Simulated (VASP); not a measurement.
Wanted: the native input for a VASP 6.6.1 run.

* Task: electric field gradients
* Functional: PBE
* Potentials or basis: VASP PAW PBE potentials, release 64 (C)
* Cutoff: 520 eV
* k mesh: 16 × 16 × 16
* Occupations: fermi-dirac, width 0.03 eV
* Spin: no spin polarisation
* Dipole correction: no
* Further INCAR settings: ALGO = Normal; EDIFF = 1e-08; NBANDS = 8

The structure of C lies in POSCAR:

```
C
1.0
   -1.2077519662      1.2077519662      1.1840705551
    1.2077519662     -1.2077519662      1.1840705551
    1.1603891440      1.1603891440     -1.1840705551
C
1
Direct
    0.0000000000      0.0000000000      0.0000000000
```

This cell differs from its parent crystal: xy shear strain of -4 %.

These files were run (other wordings do the same):

INCAR

```
SYSTEM = C
PREC     = Accurate       ! precision mode
ENCUT    = 520            ! plane-wave cutoff, eV
EDIFF    = 1E-8           ! SCF threshold, eV
ISMEAR   = -1             ! smearing method
SIGMA    = 0.03           ! smearing width, eV
LREAL    = .False.        ! projectors in reciprocal space
LASPH    = .True.         ! aspherical terms in the spheres
NELM     = 120            ! most SCF steps
ALGO     = Normal         ! electronic algorithm
ISIF     = 2              ! what is computed and relaxed
LWAVE    = .False.        ! write WAVECAR
LCHARG   = .False.        ! write CHGCAR
GGA      = PE             ! functional
LEFG     = .True.       
NBANDS   = 8              ! bands
GGA_COMPAT= .False.
```

KPOINTS

```
Automatic mesh
0
Gamma
  16 16 16
  0 0 0
```

Potentials or basis: VASP PAW PBE potentials, release 64 (C).

Run with:

```bash
$ cat potpaw_PBE.64/C/POTCAR > POTCAR
$ mpirun -np 1 vasp_std > vasp.out
```

Results of the run:

- Pressure: 1.0 GPa
- Band gap on the k mesh: zero (band 2 reaches 17.27 eV, above the bottom of band 3 at 3.75 eV)

Caveat: the cell differs from its parent crystal (xy shear strain of -4 %); without QUAD_EFG the Cq values of the log hold for a quadrupole moment of 1 mb, not for the nuclei.

Run time: 21 s on 1 thread of AMD EPYC 7R43 64-Core Processor (Zen 3) (shared host), peak memory 0.1 GiB.
